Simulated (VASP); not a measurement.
**Al5Ga2N8 (a cell with a defect): single point with PBEsol**

The system is Al5Ga2N8 (a cell with a defect).

```
Al Ga N
1.0
    -4.40699    4.40699    0.00000
     0.00000    4.40699   -4.40699
    -4.40699    0.00000   -4.40699
Al Ga N
5 2 8
Direct
  0.48222 0.00134 0.01794
  0.20669 0.47195 0.35230
  0.01758 0.99903 0.48696
  0.52136 0.97594 0.52496
  0.97372 0.50871 0.97063
  0.52498 0.48093 0.52538
  0.97307 0.04172 0.97323
  0.64543 0.09909 0.64868
  0.07422 0.65762 0.09664
  0.66224 0.61500 0.61883
  0.11292 0.14018 0.11579
  0.14225 0.62063 0.59345
  0.59521 0.12632 0.15533
  0.60204 0.62396 0.14313
  0.15357 0.13759 0.58927
```

| Property | Result |
| --- | --- |
| Program | VASP 6.6.1 |
| Task | single point |
| Functional | PBEsol |
| Potentials or basis | VASP PAW PBE potentials, release 64 (Al, Ga_d, N) |
| Cutoff | 520 eV |
| k mesh | 4 × 4 × 4 |
| Occupations | gaussian, width 0.05 eV |
| Spin | no spin polarisation |

| Quantity | Value |
| --- | --- |
| Pressure | -3.3 GPa |
| Largest force | 1.795 eV/Å |
| Band gap on the k mesh | zero (an odd number of electrons rules out a gap without spin polarisation) |

Forces on the atoms (eV/Å):
```
Al   0.014  0.085  0.116
Al  -1.166 -0.949 -0.920
Al  -0.071 -0.036 -0.002
Al   0.054  0.054  0.063
Al  -0.094  0.198  0.024
Ga   0.104  0.029  0.088
Ga  -0.100  0.014  0.152
N    0.093  0.078  0.035
N    1.779  0.095  0.212
N    0.125  0.412  0.369
N   -0.020  0.027  0.008
N   -0.247  0.109 -0.551
N   -0.133 -0.020  0.274
N   -0.140  0.334  0.008
N   -0.197 -0.429  0.124
```

Stress tensor (GPa, compression positive):
```
 0.26 -0.38 -1.12
-0.38 -5.14 -2.42
-1.12 -2.42 -5.00
```

Levels at points of the mesh, in eV from the Fermi level:
| k point | band 37 | band 38 | band 39 | band 40 | band 41 | band 42 | band 43 | band 44 |
| --- | --- | --- | --- | --- | --- | --- | --- | --- |
| (0.00, 0.00, 0.00) | -0.60 | -0.26 | -0.06 | 0.20 | 0.28 | 0.59 | 2.94 | 3.61 |
| (0.50, 0.00, 0.00) | -1.20 | -1.09 | -0.53 | -0.43 | 0.16 | 0.31 | 4.94 | 5.40 |
| (0.00, 0.50, 0.00) | -1.14 | -0.72 | -0.57 | -0.28 | 0.14 | 0.49 | 4.66 | 5.14 |
| (0.00, 0.00, 0.50) | -1.06 | -0.79 | -0.49 | -0.10 | 0.13 | 0.28 | 4.68 | 5.37 |
| (0.50, 0.50, 0.50) | -1.03 | -0.68 | -0.59 | -0.46 | 0.04 | 0.47 | 4.65 | 4.88 |
| (0.50, 0.50, 0.00) | -1.09 | -1.05 | -0.92 | -0.32 | 0.01 | 0.15 | 5.14 | 5.65 |
| (0.00, 0.50, 0.50) | -1.13 | -1.03 | -0.71 | -0.24 | 0.00 | 0.14 | 5.12 | 5.59 |
| (0.50, 0.00, 0.50) | -1.16 | -1.00 | -0.95 | -0.52 | -0.05 | 0.34 | 4.83 | 5.65 |

Run time: 19 min on 1 thread of Intel(R) Xeon(R) 6975P-C (Granite Rapids), with other jobs on the host, peak memory 0.43 GiB.

Caveat: the PAW data sets were made with another functional, which shifts forces and pressure a little; an odd number of electrons without spin polarisation forces a metal; a magnetic or distorted state may lie lower.
